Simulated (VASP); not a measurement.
# Ag (I4/mmm) in VASP: a series of runs

The runs below take Ag through single point, with r2SCAN.

Everything below comes from runs of VASP 6.6.1. Logs are shortened: lines on timing, memory, paths and dates and some standing lists are left out, and cuts for length are marked.

### Step 1. The cell of the first run

It takes space group I4/mmm (No. 139, tetragonal). The conventional cell has a = 3.311 Å, b = 3.311 Å, c = 3.684 Å, α = 90.00°, β = 90.00°, γ = 90.00°. Within 3.9 Å of Ag (site symmetry 4/mmm) lie 14 Ag at 2.98 to 3.68 Å.

### Step 2. Single point, r2SCAN (strain +0.1125 x Voigt [0, 0, 1, 0, 0, 0])

File POSCAR:

```
Ag
1.0
   -1.6556540000      1.6556540000      1.8419150750
    1.6556540000     -1.6556540000      1.8419150750
    1.6556540000      1.6556540000     -1.8419150750
Ag
1
Direct
    0.0000000000      0.0000000000      0.0000000000
```

File INCAR.step1:

```
PREC     = Accurate       # precision mode
ENCUT    = 520            # plane-wave cutoff, eV
ISMEAR   = 0              # smearing method
SIGMA    = 0.15           # smearing width, eV
LREAL    = False          # projectors in reciprocal space
LASPH    = True           # aspherical terms in the spheres
NELM     = 60             # most SCF steps
NBANDS   = 12             # bands
GGA      = PE             # functional
ALGO     = Normal         # electronic algorithm
EDIFF    = 1E-4           # SCF threshold, eV
LWAVE    = True           # write WAVECAR
LCHARG   = False          # write CHGCAR
```

File INCAR.step2:

```
PREC     = Accurate       # precision mode
ENCUT    = 520            # plane-wave cutoff, eV
EDIFF    = 1E-6           # SCF threshold, eV
ISMEAR   = 0              # smearing method
SIGMA    = 0.15           # smearing width, eV
LREAL    = False          # projectors in reciprocal space
LASPH    = True           # aspherical terms in the spheres
NELM     = 60             # most SCF steps
ALGO     = Normal         # electronic algorithm
ISIF     = 2              # what is computed and relaxed
LWAVE    = False          # write WAVECAR
LCHARG   = False          # write CHGCAR
METAGGA  = R2SCAN         # meta-GGA
LMIXTAU  = True         
NBANDS   = 12             # bands
ISTART   = 1
```

File KPOINTS:

```
regular mesh
0
Gamma
  20 20 20
```

Potentials or basis: VASP PAW PBE potentials, release 64 (Ag).

The run is started by

```sh
$ cat potpaw_PBE.64/Ag/POTCAR > POTCAR
$ cp INCAR.step1 INCAR
$ mpirun -np 1 vasp_std > vasp.out
$ cp INCAR.step2 INCAR
$ mpirun -np 1 vasp_std > vasp.out
```

OUTCAR:

```text
PREC = Accurate
   ENCUT = 520
   EDIFF = 1E-6
   ISMEAR = 0
   LREAL = False
   LASPH = True
   NELM = 60
   ISIF = 2
   METAGGA = R2SCAN
   ISTART = 1

 ion  position               nearest neighbor table
   1  0.000  0.000  0.000-

  LATTYP: Found a body centered tetragonal cell.
 ALAT       =     3.3113080000
 C/A-ratio  =     1.1125000000

  Lattice vectors:

 A1 = (  -1.6556540000,   1.6556540000,   1.8419150750)
 A2 = (   1.6556540000,  -1.6556540000,   1.8419150750)
 A3 = (   1.6556540000,   1.6556540000,  -1.8419150750)

Analysis of symmetry for initial positions (statically):
=====================================================================
 Subroutine PRICEL returns:
 Original cell was already a primitive cell.

 Routine SETGRP: Setting up the symmetry group for a
 body centered tetragonal supercell.

 Subroutine GETGRP returns: Found 16 space group operations
 (whereof 16 operations were pure point group operations)
 out of a pool of 16 trial point group operations.

The static configuration has the point symmetry D_4h.

Analysis of symmetry for dynamics (positions and initial velocities):
=====================================================================
 Subroutine PRICEL returns:
 Original cell was already a primitive cell.

 Routine SETGRP: Setting up the symmetry group for a
 body centered tetragonal supercell.

 Subroutine GETGRP returns: Found 16 space group operations
 (whereof 16 operations were pure point group operations)
 out of a pool of 16 trial point group operations.

The dynamic configuration has the point symmetry D_4h.

 Subroutine INISYM returns: Found 16 space group operations
 (whereof 16 operations are pure point group operations),
 and found     1 'primitive' translations

----------------------------------------------------------------------------------------

                                     Primitive cell

  volume of cell :      20.1962

  direct lattice vectors                    reciprocal lattice vectors
    -1.655654000  1.655654000  1.841915075     0.000000000  0.301995465  0.271456598
     1.655654000 -1.655654000  1.841915075     0.301995465  0.000000000  0.271456598
     1.655654000  1.655654000 -1.841915075     0.301995465  0.301995465  0.000000000

  length of vectors
     2.979099105  2.979099105  2.979099105     0.406066430  0.406066430  0.427086083

  position of ions in fractional coordinates (direct lattice)
     0.000000000  0.000000000  0.000000000

  ion indices of the primitive-cell ions
   primitive index   ion index
                 1           1

----------------------------------------------------------------------------------------

 KPOINTS: regular mesh

Automatic generation of k-mesh.
 Grid dimensions read from file:
 generate k-points for:   20   20   20

 Generating k-lattice:

  Cartesian coordinates                     Fractional coordinates (reciprocal lattice)
     0.000000000  0.015099773  0.013572830     0.050000000  0.000000000  0.000000000
     0.015099773  0.000000000  0.013572830     0.000000000  0.050000000  0.000000000
     0.015099773  0.015099773  0.000000000     0.000000000  0.000000000  0.050000000

  Length of vectors
     0.020303322  0.020303322  0.021354304

  Shift w.r.t. Gamma in fractional coordinates (k-lattice)
     0.000000000  0.000000000  0.000000000

 Subroutine IBZKPT returns following result:
 ===========================================

 Found    641 irreducible k-points:

 Following reciprocal coordinates:
            Coordinates               Weight
  0.000000  0.000000  0.000000      1.000000
  0.050000 -0.000000  0.000000      8.000000
  0.100000 -0.000000  0.000000      8.000000
  0.150000 -0.000000  0.000000      8.000000
  0.200000 -0.000000  0.000000      8.000000
  0.250000 -0.000000  0.000000      8.000000
[... 16 lines left out ...]
 -0.400000  0.050000 -0.000000     16.000000
 -0.350000  0.050000 -0.000000     16.000000
 [... further k-points ...]
   k-points           NKPTS =    641   k-points in BZ     NKDIM =    641   number of bands    NBANDS=     12
   number of dos      NEDOS =    301   number of ions     NIONS =      1
   total plane-waves  NPLWV =  13824
   dimension x,y,z NGX =    24 NGY =   24 NGZ =   24
   dimension x,y,z NGXF=    48 NGYF=   48 NGZF=   48
   ions per type =               1
   NGX,Y,Z   is equivalent  to a cutoff of  13.39, 13.39, 13.39 a.u.
   NGXF,Y,Z  is equivalent  to a cutoff of  26.79, 26.79, 26.79 a.u.
 SYSTEM =  unknown system
   PREC   = accura    normal or accurate (medium, high low for compatibility)
   ISTART =      1    job   : 0-new  1-cont  2-samecut
   ICHARG =      0    charge: 1-file 2-atom 10-const
   ISPIN  =      1    spin polarized calculation?
   LNONCOLLINEAR =      F non collinear calculations
   LSORBIT =      F    spin-orbit coupling
   LASPH  =      T    aspherical Exc in radial PAW
   ENCUT  =  520.0 eV  38.22 Ry    6.18 a.u.   5.54  5.54  5.54*2*pi/ulx,y,z
   NELM   =     60;   NELMIN=  2; NELMDL=  0     # of ELM steps
   EDIFF  = 0.1E-05   stopping-criterion for ELM
   LREAL  =      F    real-space projection
   EDIFFG = 0.1E-04   stopping-criterion for IOM
   NSW    =      0    number of steps for IOM
   IBRION =     -1    ionic relax: 0-MD 1-quasi-New 2-CG
   NFREE  =      0    steps in history (QN), initial steepest desc. (CG)
   ISIF   =      2    stress and relaxation
   ISYM   =      2    0-nonsym 1-usesym 2-fastsym
   POTIM  = 0.5000    time-step for ionic-motion
   TEBEG  =    0.0;   TEEND  =   0.0 temperature during run
   PSTRESS=    0.0 pullay stress
   NELECT =      11.0000    total number of electrons
   NUPDOWN=      -1.0000    fix difference up-down
   EMIN   =  10.00;   EMAX   =-10.00  energy-range for DOS
   EFERMI =   0.00;   METHOD = LEGACY
   ISMEAR =     0;   SIGMA  =   0.15  broadening in eV -4-tet -1-fermi 0-gaus
   EFERMI_NEDOS =   21; number of points for ismear=-14 and -15
   IALGO  =     38    algorithm
   IMIX   =      4    mixing-type and parameters
     AMIX     =   0.40;   BMIX     =  1.00
     AMIX_MAG =   1.60;   BMIX_MAG =  1.00
  volume/ion in A,a.u.               =      20.20       136.29
  Fermi-wavevector in a.u.,A,eV,Ry     =   1.336953  2.526475 24.319643  1.787443
  Thomas-Fermi vector in A             =   2.465540
   LORBIT       =      0    0 simple, 1 ext, 2 COOP (PROOUT), +10 PAW based schemes
   METAGGA = R2SCAN    functional components
   LHFCALC =     F    Hartree Fock is set to
   AEXX    =    0.0000 exact exchange contribution
   IVDW    =     0    specifies the selected vdW correction
   LEPSILON=     F    determine dielectric tensor
   LRPA    =     F    only Hartree local field effects (RPA)
 non-spin polarized calculation
 Gauss-broadening in eV      SIGMA  =   0.15
  energy-cutoff  :      520.00
  volume of cell :       20.20
 maximum number of plane-waves:       563
 NGX is ok and might be reduce to    24

 number of electron      11.0000000 magnetization

 Free energy of the ion-electron system (eV)
  ---------------------------------------------------
  ext. energy  EPLUGINS =         0.00000000
  ---------------------------------------------------
  free energy    TOTEN  =       -21.23202569 eV

  energy without entropy =      -21.22902521  energy(sigma->0) =      -21.23052545

 E-fermi :   6.3554     XC(G=0): -11.8314

 val. band max:        6.3543121202   @ k =   0.4000   0.1000   0.0000
 cond. band min:       6.3744336285   @ k =  -0.2500  -0.4000   0.2500
 fundamental gap:      0.0201215083
 Fermi energy:         6.3553609687

 k-point     1 :       0.0000    0.0000    0.0000
  band No.  band energies     occupation
      1      -0.4408      2.00000
      2       1.5395      2.00000
      3       1.5395      2.00000
      4       1.8743      2.00000
      5       2.4042      2.00000
      6       2.7558      2.00000
      7      23.3057      0.00000
      8      24.6588      0.00000
      9      24.6588      0.00000
     10      26.8690      0.00000
     11      29.1839      0.00000
     12      29.3650      0.00000

 k-point     2 :       0.0500   -0.0000    0.0000
  band No.  band energies     occupation
      1      -0.3682      2.00000
      2       1.5442      2.00000
      3       1.5531      2.00000
      4       1.8820      2.00000
      5       2.3969      2.00000
      6       2.7468      2.00000
      7      23.1999      0.00000
      8      24.3568      0.00000
      9      24.6643      0.00000
     10      26.3982      0.00000
     11      28.2343      0.00000
     12      28.7836      0.00000

 k-point     3 :       0.1000   -0.0000    0.0000
  band No.  band energies     occupation
      1      -0.1574      2.00000
      2       1.5609      2.00000
      3       1.5732      2.00000
      4       1.9250      2.00000
      5       2.3781      2.00000
      6       2.7236      2.00000
      7      22.4417      0.00000
      8      23.7708      0.00000
      9      24.6667      0.00000
     10      25.9720      0.00000
     11      27.2795      0.00000
     12      27.7023      0.00000
[... 286 lines left out ...]
 k-point    23 :      -0.4000    0.0500   -0.0000
  band No.  band energies     occupation
      1       0.6745      2.00000
      2       1.2704      2.00000
      3       2.3067      2.00000
      4       2.7347      2.00000
      5       2.9861      2.00000
      6       4.5524      2.00000
      7      12.3226      0.00000
      8      20.4038      0.00000
      9      21.1115      0.00000
     10      25.5756      0.00000
     11      26.6445      0.00000
     12      27.8115      0.00000

 k-point    24 :      -0.3500    0.0500   -0.0000
  band No.  band energies     occupation
      1       0.7407      2.00000
      2       1.3323      2.00000
      3       2.3142      2.00000
      4       2.6112      2.00000
      5       2.7964      2.00000
      6       3.5883      2.00000
      7      14.0806      0.00000
      8      20.8948      0.00000
      9      21.7894      0.00000
     10      25.4980      0.00000
     11      26.4831      0.00000
     12      27.5330      0.00000

 [... further k-points ...]

------------------------ aborting loop because EDIFF is reached ----------------------------------------

  FORCE on cell =-STRESS in cart. coord.  units (eV):
  Direction    XX          YY          ZZ          XY          YZ          ZX
  --------------------------------------------------------------------------------------
  -------------------------------------------------------------------------------------
  Total       -1.2805846     -1.2805846     -1.1428843      0.0000000      0.0000000      0.0000000
  in kB     -101.5897976   -101.5897976    -90.6659238      0.0000000      0.0000000      0.0000000
  external PRESSURE =     -97.9485064 kB  Pullay stress =       0.0000000 kB

 VOLUME and BASIS-vectors are now :
 -----------------------------------------------------------------------------
  energy-cutoff  :      520.00
  volume of cell :       20.20
      direct lattice vectors                 reciprocal lattice vectors
    -1.655654000  1.655654000  1.841915075     0.000000000  0.301995465  0.271456598
     1.655654000 -1.655654000  1.841915075     0.301995465  0.000000000  0.271456598
     1.655654000  1.655654000 -1.841915075     0.301995465  0.301995465  0.000000000

 POSITION                                       TOTAL-FORCE (eV/Angst)
 -----------------------------------------------------------------------------------
      0.00000      0.00000      0.00000         0.000000      0.000000      0.000000
 -----------------------------------------------------------------------------------
    total drift:                                0.000000      0.000000      0.000000

  FREE ENERGIE OF THE ION-ELECTRON SYSTEM (eV)
  ---------------------------------------------------
  free  energy   TOTEN  =       -21.2320256857 eV

  energy  without entropy=      -21.2290252140  energy(sigma->0) =      -21.23052545
```

It took 2.1 min on 1 thread of Intel Xeon 6975P-C (Granite Rapids), shared host; peak memory 0.26 GiB.

What came out:

- Free energy: -21.2320 eV
- Pressure: -9.8 GPa
- Band gap on the k mesh: zero (an odd number of electrons rules out a gap without spin polarisation)

Caveat: the cell differs from its parent crystal (strain +0.1125 x Voigt [0, 0, 1, 0, 0, 0]); the cell stands under tension; the PAW data sets were made with another functional, which shifts forces and pressure a little.

### Step 3. Single point, r2SCAN (strain +0.1312 x Voigt [0, 0, 1, 0, 0, 0])

File POSCAR:

```
Ag
1.0
   -1.6556540000      1.6556540000      1.8728758048
    1.6556540000     -1.6556540000      1.8728758048
    1.6556540000      1.6556540000     -1.8728758048
Ag
1
Direct
    0.0000000000      0.0000000000      0.0000000000
```

File INCAR.step1:

```
ALGO = Normal
EDIFF = 1E-4
ENCUT = 520
GGA = PE
ISMEAR = 0
LASPH = T
LCHARG = F
LREAL = F
LWAVE = T
NBANDS = 12
NELM = 100
PREC = Accurate
SIGMA = 0.15
```

File INCAR.step2:

```
ALGO = Normal
EDIFF = 1E-6
ENCUT = 520
ISIF = 2
ISMEAR = 0
ISTART = 1
LASPH = T
LCHARG = T
LELF = T
LMIXTAU = T
LREAL = F
LVHAR = T
LWAVE = F
METAGGA = R2SCAN
NBANDS = 12
NELM = 100
PREC = Accurate
SIGMA = 0.15
```

File KPOINTS:

```
k-points
0
Gamma
  20 20 20
```

Potentials or basis: VASP PAW PBE potentials, release 64 (Ag).

The run is started by

```sh
$ cat potpaw_PBE.64/Ag/POTCAR > POTCAR
$ cp INCAR.step1 INCAR
$ mpirun -np 1 vasp_std > vasp.out
$ cp INCAR.step2 INCAR
$ mpirun -np 1 vasp_std > vasp.out
```

OUTCAR:

```text
EDIFF = 1E-6
   ENCUT = 520
   ISIF = 2
   ISMEAR = 0
   ISTART = 1
   LASPH = T
   LREAL = F
   METAGGA = R2SCAN
   NELM = 100
   PREC = Accurate

 ion  position               nearest neighbor table
   1  0.000  0.000  0.000-

  LATTYP: Found a body centered tetragonal cell.
 ALAT       =     3.3113080000
 C/A-ratio  =     1.1312000000

  Lattice vectors:

 A1 = (  -1.6556540000,   1.6556540000,   1.8728758048)
 A2 = (   1.6556540000,  -1.6556540000,   1.8728758048)
[... 540 lines left out ...]

 [... further k-points ...]

------------------------ aborting loop because EDIFF is reached ----------------------------------------

  FORCE on cell =-STRESS in cart. coord.  units (eV):
  Direction    XX          YY          ZZ          XY          YZ          ZX
  --------------------------------------------------------------------------------------
  -------------------------------------------------------------------------------------
  Total       -1.3797774     -1.3797774     -1.2513777      0.0000000      0.0000000      0.0000000
  in kB     -107.6493651   -107.6493651    -97.6317044      0.0000000      0.0000000      0.0000000
  external PRESSURE =    -104.3101449 kB  Pullay stress =       0.0000000 kB

 VOLUME and BASIS-vectors are now :
 -----------------------------------------------------------------------------
  energy-cutoff  :      520.00
  volume of cell :       20.54
      direct lattice vectors                 reciprocal lattice vectors
    -1.655654000  1.655654000  1.872875805     0.000000000  0.301995465  0.266969117
     1.655654000 -1.655654000  1.872875805     0.301995465  0.000000000  0.266969117
     1.655654000  1.655654000 -1.872875805     0.301995465  0.301995465  0.000000000

 POSITION                                       TOTAL-FORCE (eV/Angst)
 -----------------------------------------------------------------------------------
      0.00000      0.00000      0.00000        -0.000000      0.000000     -0.000000
 -----------------------------------------------------------------------------------
    total drift:                               -0.000000      0.000000      0.000000

  FREE ENERGIE OF THE ION-ELECTRON SYSTEM (eV)
  ---------------------------------------------------
  free  energy   TOTEN  =       -21.2122129980 eV

  energy  without entropy=      -21.2094400952  energy(sigma->0) =      -21.21082655
```

OUTCAR.step1:

```text
EDIFF = 1E-4
   ENCUT = 520
   GGA = PE
   ISMEAR = 0
   LASPH = T
[... 576 lines left out ...]

 POSITION                                       TOTAL-FORCE (eV/Angst)
 -----------------------------------------------------------------------------------
      0.00000      0.00000      0.00000         0.000000     -0.000000      0.000000
 -----------------------------------------------------------------------------------
    total drift:                               -0.000000      0.000000      0.000000

  FREE ENERGIE OF THE ION-ELECTRON SYSTEM (eV)
  ---------------------------------------------------
  free  energy   TOTEN  =        -2.6187548393 eV

  energy  without entropy=       -2.6157049005  energy(sigma->0) =       -2.61722987
```

It took 2.1 min on 1 thread of Intel Xeon 6975P-C (Granite Rapids), shared host; peak memory 0.27 GiB.

Results:

| Item | Value |
| --- | --- |
| Free energy | -21.2122 eV |
| Pressure | -10.4 GPa |
| Band gap on the k mesh | zero (an odd number of electrons rules out a gap without spin polarisation) |

Stress tensor (GPa, compression positive):
```
-10.76   0.00   0.00
  0.00 -10.76   0.00
  0.00   0.00  -9.76
```

Levels at points of the mesh, in eV from the Fermi level:
```tsv
k point	band 3	band 4	band 5	band 6	band 7	band 8	band 9	band 10
(0.00, 0.00, 0.00)	-4.77	-4.40	-3.96	-3.58	16.77	18.23	18.23	20.09
(0.50, 0.00, 0.00)	-4.06	-3.53	-3.03	0.22	2.92	13.80	14.28	19.06
(0.50, 0.50, 0.00)	-3.48	-3.47	-2.93	0.85	3.99	11.78	11.82	17.06
(0.50, 0.50, 0.50)	-3.23	-3.10	-3.10	4.61	7.77	7.77	9.17	12.89
```

Caveat: the cell differs from its parent crystal (strain +0.1312 x Voigt [0, 0, 1, 0, 0, 0]); the cell stands under tension; the PAW data sets were made with another functional, which shifts forces and pressure a little.

(Continued in part 2 of 2.)

The gap in the log of VASP goes by the Fermi energy; the results here count the filled bands.